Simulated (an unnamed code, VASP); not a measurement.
**One calculation of TiW2N3, two programs**

Contents of INCAR:

```
PREC = Accurate ; ENCUT = 600
EDIFF = 1E-6 ; ISMEAR = 0
SIGMA = 0.1 ; LREAL = False
LASPH = True ; NELM = 200
ALGO = Normal ; ISIF = 2
LWAVE = False ; LCHARG = False
ISPIN = 2 ; MAGMOM = 1 0 0 0 0 0
LORBIT = 11 ; LMAXMIX = 4
GGA = PE ; NBANDS = 40
GGA_COMPAT = False
```

KPOINTS

```
Automatic mesh
0
Gamma
  6 6 2
```

The input POSCAR:

```
TiW2N3
1.0
    3.1533682600      0.0000000000      0.0000000000
   -1.5766841300      2.7308970200      0.0000000000
    0.0000000000      0.0000000000      9.2637058600
Ti W N
1 2 3
Direct
    0.3333333300      0.6666666700      0.0000000000
    0.3333333300      0.6666666700      0.3333333300
    0.3333333300      0.6666666700      0.6666666700
    0.0000000000      0.0000000000      0.8333333300
    0.0000000000      0.0000000000      0.1666666700
    0.0000000000      0.0000000000      0.5000000000
```

Input for the unnamed code:

```yaml
crystal:
  lattice:
    - [3.15336826, 0.0, 0.0]
    - [-1.57668413, 2.73089702, 0.0]
    - [0.0, 0.0, 9.26370586]
  atoms:
    - { symbol: Ti, position: [0.33333333, 0.66666667, 0.0], spin: 1.0 }
    - { symbol: W, position: [0.33333333, 0.66666667, 0.33333333] }
    - { symbol: W, position: [0.33333333, 0.66666667, 0.66666667] }
    - { symbol: "N", position: [0.0, 0.0, 0.83333333] }
    - { symbol: "N", position: [0.0, 0.0, 0.16666667] }
    - { symbol: "N", position: [0.0, 0.0, 0.5] }
basis:
  ecutwfc: 420
kpoints:
  mp_grid: { grid: [6, 6, 2] }
hamiltonian:
  xc: pbe
scf:
  occupations: { method: gaussian, width: 0.1 }
  lower_state_search: "off"
output:
  forces: true
  stress: true
  eigenvalues: true
  populations: true
magnetization:
  spin_polarized: true
```

Alike in both runs: task single point; functional PBE; k mesh 6 × 6 × 2; occupations gaussian, width 0.1 eV; collinear spin.

|  | VASP | unnamed code |
| --- | --- | --- |
| version | VASP 6.6.1 | unnamed code |
| potentials or method | VASP PAW PBE potentials, release 64 (Ti_sv, W_sv, N) | scalar-relativistic, plane waves, PAW |
| plane-wave cutoff (eV) | 600 | 420 |
| valence electrons in the cell | 55 | 55 |

|  | VASP | unnamed code | unnamed code less VASP |
| --- | --- | --- | --- |
| gap on the k mesh at the Fermi level (eV) | none | none | - |
| rms of the force components (eV/Å) | 0.451 | 0.455 | +0.0048 |
| net moment per atom (μB) | 0.00 | 0.00 | 0.000 |

Atom by atom the forces differ by 0.006 eV/Å (rms over components). A gap of «none» marks a metal or a gap that the smearing closes. The functional is the same, so the differences come from potentials, cutoffs and numerics. The unnamed code's warnings: seeded moment not kept.

The k mesh is coarse, so the values compare programs but aren't converged. Spin-orbit coupling is off throughout.

Cost of the runs:

|  | unnamed code | VASP |
| --- | --- | --- |
| wall time | 29 s | not given |
| run on | 1 thread | 1 core |
| processor | Intel Xeon at 2.5 GHz (Skylake/Cascade Lake) | virtual AMD Turin |
| launch command | `dft run input.yaml --threads 1 --pin off --max-ram 2560MiB --backend cpu --events-out ev --progress --plain --runs-dir out` | `mpirun -np 1 vasp_std > vasp.out` |

Each time is that of a single run on a shared host, so it is rough. A time includes anything else that the run computed. The unnamed code was a development build.
